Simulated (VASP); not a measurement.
## Sc3Al5N8: single point with PBE

Crystal: Sc3Al5N8.

```xyz
16
Lattice="6.6774 -0.0497 0.0119 -3.3817 5.7579 -0.0119 0.0092 -0.0053 5.0396" Properties=species:S:1:pos:R:3 pbc="T T T"
Al    1.6881    0.9281    2.5032
Al   -1.7200    4.8055   -0.0255
Al    3.3035    1.8912   -0.0137
Al    1.6614    4.7491   -0.0050
Al    3.2981    3.8041    2.4887
Sc    0.0520    1.8727   -0.0642
Sc   -0.0428    3.8663    2.4464
Sc    4.9555    0.9084    2.4583
N     0.0864    1.8529    2.0718
N     1.8085    0.8586    4.4067
N    -1.8273    4.8540    1.8837
N    -0.0280    3.9182    4.5906
N     3.2079    1.9600    1.8956
N     4.9179    0.8696    4.6025
N     1.7486    4.6987    1.8921
N     3.3202    3.7913    4.4285
```

* Program: VASP 6.6.1
* Task: single point
* Functional: PBE
* Potentials or basis: VASP PAW PBE potentials, release 64 (Al, Sc_sv, N)
* Cutoff: 520 eV
* k mesh: 4 × 4 × 5
* Occupations: gaussian, width 0.01 eV
* Spin: no spin polarisation

```json
{
  "Pressure": "-1.6 GPa",
  "Largest force": "0.081 eV/Å",
  "Band gap on the k mesh": "3.24 eV (least direct gap 3.32 eV)"
}
```

Forces on the atoms (eV/Å):
```
Al   0.002 -0.001 -0.001
Al   0.003  0.003 -0.001
Al  -0.001 -0.004 -0.001
Al  -0.005  0.003  0.000
Al   0.001  0.000 -0.004
Sc   0.004 -0.002 -0.005
Sc  -0.014  0.013  0.004
Sc  -0.018  0.006  0.004
N    0.062 -0.036  0.018
N    0.046 -0.027 -0.015
N   -0.050  0.025 -0.013
N   -0.002  0.055  0.030
N   -0.047  0.031 -0.013
N   -0.048 -0.026  0.030
N    0.064 -0.037 -0.032
N    0.003 -0.002 -0.001
```

Stress tensor (GPa, compression positive):
```
-1.87  0.00 -0.03
 0.00 -1.86  0.02
-0.03  0.02 -1.00
```

Levels at points of the mesh, in eV from the valence-band top:
| k point | band 42 | band 43 | band 44 | band 45 | band 46 | band 47 |
| --- | --- | --- | --- | --- | --- | --- |
| (0.00, 0.00, 0.00) | -0.32 | -0.07 | -0.03 | 3.38 | 3.61 | 3.67 |
| (0.50, 0.00, 0.00) | -0.31 | -0.23 | -0.14 | 3.33 | 3.69 | 3.81 |
| (0.50, 0.50, 0.00) | -0.24 | -0.14 | -0.08 | 3.57 | 3.58 | 3.98 |

Run time: 11 min on 1 thread of Intel(R) Xeon(R) Platinum 8259CL CPU @ 2.50GHz (Skylake/Cascade Lake), with other jobs on the host, peak memory 0.41 GiB.

A k mesh can miss the band edges.
